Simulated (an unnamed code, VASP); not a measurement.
# Two plane-wave programs on AlN

```
Al N
1.0
     3.12700    0.00000    0.00000
    -1.56350    2.70806    0.00000
     0.00000    0.00000   28.00000
Al N
1 1
Direct
  0.33333 0.66667 0.50000
  0.66667 0.33333 0.50000
```

Alike in both runs: task single point; functional PBE; dispersion D3(BJ); k mesh 9 × 9 × 1; occupations gaussian, width 0.02 eV; no spin polarisation.

|  | VASP | unnamed code |
| --- | --- | --- |
| version | VASP 6.6.1 | unnamed code |
| potentials or method | VASP PAW PBE potentials, release 64 (Al, N) | scalar-relativistic, plane waves, PAW |
| plane-wave cutoff (eV) | 520 | 420 |
| valence electrons in the cell | 8 | 8 |

|  | VASP | unnamed code | unnamed code less VASP |
| --- | --- | --- | --- |
| gap on the k mesh at the Fermi level (eV) | 2.91 | 2.91 | 0.000 |
| least direct gap on the mesh (eV) | 3.62 | 3.62 | 0.000 |

Run times:

|  | VASP | unnamed code |
| --- | --- | --- |
| wall time | not given | 2.9 s |
| run on | 1 core | 1 thread |
| processor | Intel Xeon 8259CL | Arm Neoverse V1 |
| launch command | `mpirun -np 1 vasp_std > vasp.out` | `dft run input.yaml --threads 1 --pin off --max-ram 3072MiB --backend cpu --events-out ev --progress --plain --runs-dir out` |

Each time is that of a single run on a host shared with other jobs, which can slow it. A run may also have computed things that aren't shown. The unnamed code was a development build.
